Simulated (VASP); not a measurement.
## FeSi: relaxation of cell and atoms with PBE

FeSi:

```xyz
8
Lattice="4.4480 0.0000 0.0000 0.0000 4.4480 0.0000 0.0000 0.0000 4.4480" Properties=species:S:1:pos:R:3 pbc="T T T"
Fe    0.6049    0.6049    0.6049
Fe    1.6191    3.8431    2.8289
Fe    2.8289    1.6191    3.8431
Fe    3.8431    2.8289    1.6191
Si    3.7395    3.7395    3.7395
Si    2.9325    0.7085    1.5155
Si    1.5155    2.9325    0.7085
Si    0.7085    1.5155    2.9325
```

```json
{"Program": "VASP 6.6.1", "Task": "relaxation of cell and atoms", "Functional": "PBE", "Potentials or basis": "VASP PAW PBE potentials, release 64 (Fe, Si)", "Cutoff": "600 eV", "k mesh": "8 × 8 × 8", "Occupations": "gaussian, width 0.01 eV", "Spin": "no spin polarisation", "Dipole correction": "no", "Further INCAR settings": "ALGO = Normal; EDIFF = 1e-06; IBRION = 2; EDIFFG = -0.001; NSW = 80; ISIF = 3"}
```

```json
{
 "Relaxed volume": "11.00 Å³/atom",
 "Relaxed cell": "a = 4.448 Å, b = 4.448 Å, c = 4.448 Å, α = 90.00°, β = 90.00°, γ = 90.00°",
 "Space group after relaxing (to 0.1 Å)": "P2_13 (No. 198)",
 "Energy gained by relaxing": "0.0 meV/atom",
 "Ionic steps": "28",
 "Pressure after relaxing": "0.0 GPa",
 "Band gap on the k mesh": "0.16 eV (least direct gap 0.17 eV)"
}
```

The path:
| step | energy change (eV) | largest force (eV/Å) | pressure (GPa) | volume (Å³) |
| --- | --- | --- | --- | --- |
| 1 | 0.0000 | 0.0354 | 0.12 | 88.00 |
| 2 | -0.0001 | 0.0101 | -0.23 | 88.11 |
| 3 | -0.0001 | 0.0152 | -0.11 | 88.09 |
| 4 | -0.0001 | 0.0139 | -0.16 | 88.09 |
| 5 | -0.0002 | 0.0038 | 0.02 | 88.02 |
| 6 | -0.0002 | 0.0036 | -0.03 | 88.02 |
| 7 | -0.0002 | 0.0036 | 0.08 | 88.02 |
| 8 | -0.0002 | 0.0028 | -0.18 | 88.09 |
| 9 | -0.0002 | 0.0023 | -0.08 | 88.04 |
| 10 | -0.0002 | 0.0029 | -0.05 | 88.03 |
| 11 | -0.0002 | 0.0033 | -0.03 | 88.03 |
| 12 | -0.0002 | 0.0035 | -0.03 | 88.02 |
| 13 | -0.0002 | 0.0037 | 0.03 | 88.02 |
| 14 | -0.0002 | 0.0035 | -0.05 | 88.02 |
| 15 | -0.0002 | 0.0036 | 0.00 | 88.02 |
| 16 | -0.0002 | 0.0036 | -0.02 | 88.02 |
| 17 | -0.0002 | 0.0036 | -0.02 | 88.02 |
| 18 | -0.0002 | 0.0016 | 0.01 | 88.01 |
| 19 | -0.0002 | 0.0015 | 0.04 | 88.01 |
| 20 | -0.0002 | 0.0007 | -0.02 | 88.03 |
| 21 | -0.0002 | 0.0009 | -0.02 | 88.02 |
| 22 | -0.0002 | 0.0011 | -0.01 | 88.02 |
| 23 | -0.0002 | 0.0013 | 0.00 | 88.02 |
| 24 | -0.0002 | 0.0012 | -0.02 | 88.02 |
| 25 | -0.0002 | 0.0013 | 0.02 | 88.02 |
| 26 | -0.0002 | 0.0013 | -0.01 | 88.02 |
| 27 | -0.0002 | 0.0013 | 0.00 | 88.02 |
| 28 | -0.0002 | 0.0008 | -0.01 | 88.02 |

Final structure:
```yaml
crystal:
  lattice:
    - [4.44823, 0.00000, 0.00000]
    - [0.00000, 4.44823, 0.00000]
    - [0.00000, 0.00000, 4.44823]
  atoms:
    - { symbol: Fe, position: [0.13637, 0.13637, 0.13637] }
    - { symbol: Fe, position: [0.36363, 0.86363, 0.63637] }
    - { symbol: Fe, position: [0.63637, 0.36363, 0.86363] }
    - { symbol: Fe, position: [0.86363, 0.63637, 0.36363] }
    - { symbol: Si, position: [0.84077, 0.84077, 0.84077] }
    - { symbol: Si, position: [0.65923, 0.15923, 0.34077] }
    - { symbol: Si, position: [0.34077, 0.65923, 0.15923] }
    - { symbol: Si, position: [0.15923, 0.34077, 0.65923] }
```

Levels at points of the mesh, in eV from the valence-band top:
| k point | band 21 | band 22 | band 23 | band 24 | band 25 | band 26 | band 27 | band 28 |
| --- | --- | --- | --- | --- | --- | --- | --- | --- |
| (0.00, 0.00, 0.00) | -0.29 | -0.29 | -0.04 | -0.04 | 0.66 | 0.66 | 0.66 | 3.03 |
| (0.50, 0.00, 0.00) | -0.38 | -0.38 | -0.01 | -0.01 | 0.20 | 0.20 | 1.72 | 1.72 |
| (0.50, 0.50, 0.00) | -1.01 | -1.01 | -0.36 | -0.36 | 0.64 | 0.64 | 1.30 | 1.30 |
| (0.50, 0.50, 0.50) | -0.67 | -0.67 | -0.67 | -0.67 | 0.50 | 0.50 | 0.50 | 0.50 |

It took 25 min on 1 thread of Intel Xeon 8259CL (shared host), peak memory 0.29 GiB.

A k mesh can miss the band edges. Spin polarisation is off, so any magnetic state and its effect on volume and gap are missing.
